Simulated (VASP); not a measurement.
# Si3N4 (P31c) in VASP: notebook, part 2 of 2

VASP 6.6.1. The steps go on from the part before.

## 3. Electric field gradients, r2SCAN

POSCAR reads:

```
Si3N4
1.0
    7.7522441986      0.0000000000      0.0000000000
   -3.8761220993      6.7136404124      0.0000000000
    0.0000000000      0.0000000000      5.6188519591
Si N
12 16
Direct
    0.0818385600      0.5695935600      0.1963971800
    0.4877550000      0.9181614400      0.1963971800
    0.9137693700      0.1671871600      0.9884792700
    0.5695935600      0.0818385600      0.6963971800
    0.0862306300      0.2534177900      0.4884792700
    0.1671871600      0.9137693700      0.4884792700
    0.4304064400      0.5122450000      0.1963971800
    0.7465822100      0.8328128400      0.4884792700
    0.9181614400      0.4877550000      0.6963971800
    0.5122450000      0.4304064400      0.6963971800
    0.8328128400      0.7465822100      0.9884792700
    0.2534177900      0.0862306300      0.9884792700
    0.3444522200      0.3900008900      0.4690688800
    0.0455486700      0.6555477800      0.4690688800
    0.3900008900      0.3444522200      0.9690688800
    0.6099991100      0.9544513300      0.4690688800
    0.0000000000      0.0000000000      0.9890080700
    0.9963785800      0.3147330500      0.7348454500
    0.0000000000      0.0000000000      0.4890080700
    0.6666666667      0.3333333333      0.6407472700
    0.6816455300      0.6852669500      0.2348454500
    0.6555477800      0.0455486700      0.9690688800
    0.9544513300      0.6099991100      0.9690688800
    0.3333333333      0.6666666667      0.1407472700
    0.0036214200      0.3183544700      0.2348454500
    0.3183544700      0.0036214200      0.7348454500
    0.6852669500      0.6816455300      0.7348454500
    0.3147330500      0.9963785800      0.2348454500
```

INCAR.step1 reads:

```
PREC = Accurate
ENCUT = 520
ISMEAR = -1
SIGMA = 0.02
LREAL = Auto
LASPH = True
NELM = 100
NBANDS = 84
GGA = PE
ALGO = Normal
EDIFF = 1E-4
LWAVE = True
LCHARG = False
```

INCAR.step2 reads:

```
PREC = Accurate
ENCUT = 520
EDIFF = 1E-8
ISMEAR = -1
SIGMA = 0.02
LREAL = Auto
LASPH = True
NELM = 100
ALGO = Normal
ISIF = 2
LWAVE = False
LCHARG = False
METAGGA = R2SCAN
LMIXTAU = True
LEFG = True
NBANDS = 84
ISTART = 1
```

KPOINTS reads:

```
Automatic mesh
0
Gamma
  4 4 5
```

Potentials or basis: VASP PAW PBE potentials, release 64 (Si, N).

On the command line:

```bash
cat potpaw_PBE.64/Si/POTCAR potpaw_PBE.64/N/POTCAR > POTCAR
cp INCAR.step1 INCAR
mpirun -np 1 vasp_std > vasp.out
cp INCAR.step2 INCAR
mpirun -np 1 vasp_std > vasp.out
```

OUTCAR:

```text
PREC = Accurate
   ENCUT = 520
   EDIFF = 1E-8
   ISMEAR = -1
   LREAL = Auto
   LASPH = True
   NELM = 100
   ISIF = 2
   METAGGA = R2SCAN
   ISTART = 1

 ion  position               nearest neighbor table
   1  0.082  0.570  0.196-  24 1.73  23 1.74  25 1.74  14 1.75   6 2.91   7 2.95   2 2.95   3 2.95
                             5 2.96   9 3.02   9 3.02  11 3.10
   2  0.488  0.918  0.196-  24 1.73  22 1.74  28 1.74  16 1.75   8 2.91   1 2.95   7 2.95  12 2.95
                             6 2.96   4 3.02   4 3.02   3 3.10
   3  0.914  0.167  0.988-  25 1.72  17 1.73  18 1.74  22 1.74   4 2.91   1 2.95   9 2.96  12 3.00
                            11 3.00   5 3.04   5 3.04   2 3.10
   4  0.570  0.082  0.696-  20 1.73  16 1.74  26 1.74  22 1.75   3 2.91  10 2.95   9 2.95   6 2.95
                            12 2.96   2 3.02   2 3.02   8 3.10
   5  0.086  0.253  0.488-  18 1.72  19 1.73  25 1.74  13 1.74   7 2.91   9 2.95   1 2.96   6 3.00
                             8 3.00   3 3.04   3 3.04  10 3.10
   6  0.167  0.914  0.488-  26 1.72  19 1.73  28 1.74  14 1.74   1 2.91   4 2.95   2 2.96   8 3.00
                             5 3.00  12 3.04  12 3.04   9 3.10
   7  0.430  0.512  0.196-  24 1.73  15 1.74  21 1.74  13 1.75   5 2.91   1 2.95   2 2.95  11 2.95
                             8 2.96  10 3.02  10 3.02  12 3.10
   8  0.747  0.833  0.488-  27 1.72  19 1.73  21 1.74  16 1.74   2 2.91  10 2.95   7 2.96   6 3.00
                             5 3.00  11 3.04  11 3.04   4 3.10
   9  0.918  0.488  0.696-  20 1.73  14 1.74  18 1.74  23 1.75  11 2.91  10 2.95   4 2.95   5 2.95
[... 9 lines left out ...]
  15  0.390  0.344  0.969-   7 1.74  12 1.74  10 1.75
  16  0.610  0.954  0.469-   4 1.74   8 1.74   2 1.75
  17  0.000  0.000  0.989-  12 1.73   3 1.73  11 1.73
  18  0.996  0.315  0.735-   5 1.72   3 1.74   9 1.74
[... 8 lines left out ...]
  27  0.685  0.682  0.735-   8 1.72  11 1.74  10 1.74
  28  0.315  0.996  0.235-  12 1.72   6 1.74   2 1.74

  LATTYP: Found a hexagonal cell.
 ALAT       =     7.7522441986
 C/A-ratio  =     0.7248032718

  Lattice vectors:

 A1 = (   7.7522441986,   0.0000000000,   0.0000000000)
 A2 = (  -3.8761220993,   6.7136404124,   0.0000000000)
 A3 = (   0.0000000000,   0.0000000000,   5.6188519591)

Analysis of symmetry for initial positions (statically):
=====================================================================
 Subroutine PRICEL returns:
 Original cell was already a primitive cell.

 Routine SETGRP: Setting up the symmetry group for a
 hexagonal supercell.

 Subroutine GETGRP returns: Found  6 space group operations
 (whereof  3 operations were pure point group operations)
 out of a pool of 24 trial point group operations.

The static configuration has the point symmetry C_3 .
 The point group associated with its full space group is C_3v.

Analysis of symmetry for dynamics (positions and initial velocities):
=====================================================================
 Subroutine PRICEL returns:
 Original cell was already a primitive cell.

 Routine SETGRP: Setting up the symmetry group for a
 hexagonal supercell.

 Subroutine GETGRP returns: Found  6 space group operations
 (whereof  3 operations were pure point group operations)
 out of a pool of 24 trial point group operations.

[... 177 lines left out ...]
 NGX is ok and might be reduce to    60
   NGX = 29   NGY = 29   NGZ = 21

 number of electron     128.0000001 magnetization

 Free energy of the ion-electron system (eV)
  ---------------------------------------------------
  ext. energy  EPLUGINS =         0.00000000
  ---------------------------------------------------
  free energy    TOTEN  =      -288.24907106 eV

  energy without entropy =     -288.24907106  energy(sigma->0) =     -288.24907106

 E-fermi :   6.7592     XC(G=0): -11.3416

 val. band max:        6.2410805811   @ k =   0.5000   0.0000   0.0000
 cond. band min:      11.5777580910   @ k =   0.0000   0.0000   0.0000
 fundamental gap:      5.3366775099
 Fermi energy:         6.7592407086

 k-point     1 :       0.0000    0.0000    0.0000
  band No.  band energies     occupation
      1     -12.7327      2.00000
      2     -11.1429      2.00000
      3     -11.1429      2.00000
      4     -10.6746      2.00000
      5     -10.6746      2.00000
      6     -10.5950      2.00000
[... 1095 lines left out ...]
     75      14.0212      0.00000
     76      14.0353      0.00000
 [bands above 76 left out]

------------------------ aborting loop because EDIFF is reached ----------------------------------------

  FORCE on cell =-STRESS in cart. coord.  units (eV):
  Direction    XX          YY          ZZ          XY          YZ          ZX
  --------------------------------------------------------------------------------------
  -------------------------------------------------------------------------------------
  Total       -0.2320366     -0.2320366     -0.2178102      0.0000000     -0.0000000      0.0000000
  in kB       -1.2712588     -1.2712588     -1.1933166      0.0000000     -0.0000000      0.0000000
  external PRESSURE =      -1.2452781 kB  Pullay stress =       0.0000000 kB

 VOLUME and BASIS-vectors are now :
 -----------------------------------------------------------------------------
  energy-cutoff  :      520.00
  volume of cell :      292.44
      direct lattice vectors                 reciprocal lattice vectors
     7.752244199  0.000000000  0.000000000     0.128994904  0.074475243  0.000000000
    -3.876122099  6.713640412  0.000000000     0.000000000  0.148950486  0.000000000
     0.000000000  0.000000000  5.618851959     0.000000000  0.000000000  0.177972299

 POSITION                                       TOTAL-FORCE (eV/Angst)
 -----------------------------------------------------------------------------------
     -1.57338      3.82405      1.10353         0.052778      0.021439     -0.016689
      0.22229      6.16421      1.10353        -0.007822     -0.056427     -0.016689
      6.43573      1.12243      5.55412         0.021883      0.011377      0.003014
      4.09841      0.54943      3.91295        -0.007822      0.056427     -0.016689
     -0.31380      1.70136      2.74469        -0.020795     -0.013263      0.003014
     -2.24581      6.13472      2.74469        -0.001089      0.024640      0.003014
[... 20 lines left out ...]
      2.67022      4.57632      4.12899        -0.018325      0.017208     -0.004716
     -1.42220      6.68933      1.31956        -0.005740      0.024474     -0.004716
 -----------------------------------------------------------------------------------
    total drift:                                0.000006      0.000010      0.003147

  FREE ENERGIE OF THE ION-ELECTRON SYSTEM (eV)
  ---------------------------------------------------
  free  energy   TOTEN  =      -288.2490710609 eV

  energy  without entropy=     -288.2490710609  energy(sigma->0) =     -288.24907106

 Electric field gradients (V/A^2)
---------------------------------------------------------------------
 ion       V_xx      V_yy      V_zz      V_xy      V_xz      V_yz
---------------------------------------------------------------------
   1     -13.835    12.591     1.244    -0.299    -3.977     3.300
   2       6.243    -7.487     1.244   -11.293     4.846     1.794
   3      -1.004     2.201    -1.197     1.620    -4.644    -6.785
   4       6.243    -7.487     1.244    11.293     4.846    -1.794
   5       2.803    -1.606    -1.197    -0.578     8.198     0.630
   6      -0.003     1.200    -1.197     2.198    -3.554    -7.415
[... 20 lines left out ...]
  27     -25.613    12.647    12.966    15.753    21.944    -6.649
  28      16.725   -29.691    12.966    -8.691    -5.213   -22.329
---------------------------------------------------------------------

 Electric field gradients after diagonalization (V/A^2)
 (convention: |V_zz| > |V_xx| > |V_yy|)
----------------------------------------------------------------------
 ion       V_xx      V_yy      V_zz     asymmetry (V_yy - V_xx)/ V_zz
----------------------------------------------------------------------
   1      13.547     1.281   -14.829       0.827
   2      13.547     1.281   -14.829       0.827
   3      -7.754    -1.488     9.242       0.678
   4      13.547     1.281   -14.829       0.827
   5      -7.754    -1.488     9.242       0.678
   6      -7.754    -1.488     9.242       0.678
[... 20 lines left out ...]
  27      22.929    18.059   -40.988       0.119
  28      22.929    18.060   -40.989       0.119
----------------------------------------------------------------------

           NMR quadrupolar parameters

 Cq : quadrupolar parameter    Cq=e*Q*V_zz/h
 eta: asymmetry parameters     (V_yy - V_xx)/ V_zz
 Q  : nuclear electric quadrupole moment in mb (millibarn)
----------------------------------------------------------------------
 ion       Cq(MHz)       eta       Q (mb)
----------------------------------------------------------------------
   1      -0.036       0.827       1.000
   2      -0.036       0.827       1.000
   3       0.022       0.678       1.000
   4      -0.036       0.827       1.000
   5       0.022       0.678       1.000
   6       0.022       0.678       1.000
[... 20 lines left out ...]
  27      -0.099       0.119       1.000
  28      -0.099       0.119       1.000
----------------------------------------------------------------------
```

It took 63 min on 1 thread of AMD EPYC 7R43 (Zen 3), shared host; peak memory 0.46 GiB.

What came out:

| Quantity | Value |
| --- | --- |
| Free energy | -288.2491 eV |
| Pressure | -0.1 GPa |
| Largest force | 0.059 eV/Å |
| Band gap on the k mesh | 5.34 eV, indirect (least direct gap 5.40 eV) |

Forces on the atoms (eV/Å):
```
Si   0.053  0.021 -0.017
Si  -0.008 -0.056 -0.017
Si   0.022  0.011  0.003
Si  -0.008  0.056 -0.017
Si  -0.021 -0.013  0.003
Si  -0.001  0.025  0.003
Si  -0.045  0.035 -0.017
Si   0.022 -0.011  0.003
Si  -0.045 -0.035 -0.017
Si   0.053 -0.021 -0.017
Si  -0.021  0.013  0.003
Si  -0.001 -0.025  0.003
N    0.029  0.018  0.011
N    0.001 -0.034  0.011
N    0.001  0.034  0.011
N   -0.030  0.016  0.011
N    0.000  0.000  0.005
N    0.024  0.007 -0.005
N    0.000  0.000  0.005
N    0.000  0.000  0.018
N    0.024 -0.007 -0.005
N   -0.030 -0.016  0.011
N    0.029 -0.018  0.011
N    0.000  0.000  0.018
N   -0.018 -0.017 -0.005
N   -0.006 -0.024 -0.005
N   -0.018  0.017 -0.005
N   -0.006  0.024 -0.005
```

Levels at points of the mesh, in eV from the valence-band top:
```tsv
k point	band 60	band 61	band 62	band 63	band 64	band 65	band 66	band 67	band 68	band 69
(0.00, 0.00, 0.00)	-0.75	-0.75	-0.73	-0.37	-0.06	5.34	5.34	5.62	6.11	6.11
(0.50, 0.00, 0.00)	-1.04	-0.87	-0.70	-0.56	0.00	5.64	5.93	6.04	6.36	6.53
```

Electric field gradients, principal values (V/Å²):
| atom | least | middle | greatest (by size) |
| --- | --- | --- | --- |
| 1 Si | 1.281 | 13.547 | -14.829 |
| 2 Si | 1.281 | 13.547 | -14.829 |
| 3 Si | -1.488 | -7.754 | 9.242 |
| 4 Si | 1.281 | 13.547 | -14.829 |
| 5 Si | -1.488 | -7.754 | 9.242 |
| 6 Si | -1.488 | -7.754 | 9.242 |
| 7 Si | 1.281 | 13.548 | -14.829 |
| 8 Si | -1.488 | -7.754 | 9.242 |
| 9 Si | 1.281 | 13.547 | -14.829 |
| 10 Si | 1.281 | 13.548 | -14.829 |
| 11 Si | -1.488 | -7.754 | 9.242 |
| 12 Si | -1.488 | -7.754 | 9.242 |
| 13 N | 18.747 | 23.152 | -41.899 |
| 14 N | 18.747 | 23.152 | -41.899 |
| 15 N | 18.747 | 23.152 | -41.899 |
| 16 N | 18.747 | 23.152 | -41.900 |
| 17 N | 26.401 | 26.402 | -52.803 |
| 18 N | 18.060 | 22.929 | -40.989 |
| 19 N | 26.401 | 26.402 | -52.803 |
| 20 N | 17.056 | 17.057 | -34.113 |
| 21 N | 18.059 | 22.929 | -40.988 |
| 22 N | 18.747 | 23.152 | -41.899 |
| 23 N | 18.747 | 23.152 | -41.900 |
| 24 N | 17.056 | 17.057 | -34.113 |
| 25 N | 18.059 | 22.929 | -40.988 |
| 26 N | 18.059 | 22.929 | -40.988 |
| 27 N | 18.059 | 22.929 | -40.988 |
| 28 N | 18.060 | 22.929 | -40.989 |

Caveat: without QUAD_EFG the Cq values of the log hold for a quadrupole moment of 1 mb, not for the nuclei; the PAW data sets were made with another functional, which shifts forces and pressure a little. r2SCAN opens gaps a little over a GGA but as a rule still falls short of measured ones.
